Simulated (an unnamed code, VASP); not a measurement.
**Two plane-wave programs on CO2**

```xyz
12
Lattice="4.3441 0.0000 0.0000 0.0000 6.1110 0.0000 0.0000 0.0000 4.2850" Properties=species:S:1:pos:R:3 pbc="T T T"
C     0.0000    2.2211    1.0713
C     2.1721    0.8344    3.2138
C     0.0000    3.8899    3.2138
C     2.1721    5.2766    1.0713
O     1.0004    2.2521    1.6450
O     1.1717    0.8034    3.7875
O     3.1724    0.8034    2.6400
O     3.3437    2.2521    0.4975
O     3.3437    3.8589    2.6400
O     3.1724    5.3076    0.4975
O     1.1717    5.3076    1.6450
O     1.0004    3.8589    3.7875
```

Alike in both runs: functional r2SCAN; k mesh 6 × 5 × 6; occupations fermi-dirac, width 0.01 eV; no spin polarisation.

The unnamed code relaxed the structure, and its values are those at the end. VASP's run is a single point on that final structure, the one shown.

|  | VASP | unnamed code |
| --- | --- | --- |
| version | VASP 6.6.1 | unnamed code |
| potentials or method | VASP PAW PBE potentials, release 64 (C, O) | plane-wave PAW, scalar-relativistic |
| plane-wave cutoff (eV) | 520 | 500 |
| valence electrons in the cell | 64 | 64 |

VASP gave:

| Item | Value |
| --- | --- |
| gap on the k mesh at the Fermi level (eV) | 7.73 |
| pressure (GPa) | 20.6 |
| rms of the force components (eV/Å) | 0.394 |

**Question.** Estimate the unnamed code's values.

**Answer.** gap on the k mesh at the Fermi level (eV): 7.76; pressure (GPa): 17.6; rms of the force components (eV/Å): 0.007.

VASP's potentials were made for PBE, not for r2SCAN. The unnamed code's warnings: stress scf threshold loose.

Noted on VASP's run: the standard files for N, O and F lose accuracy on very short bonds.

Cost of the runs:

|  | unnamed code | VASP |
| --- | --- | --- |
| wall time | 6.9 min | not given |
| run on | 1 thread | 1 core |
| processor | Arm Neoverse N1 | Intel Xeon 8259CL |
| launch command | `dft run input.yaml --threads 1 --pin off --max-ram 3072MiB --backend cpu --events-out ev --progress --plain --runs-dir out` | `mpirun -np 1 vasp_std > vasp.out` |

Each run was timed once on a shared host, so it is rough. The unnamed code's time covers its whole relaxation, of 8 steps. The unnamed code was a development build.
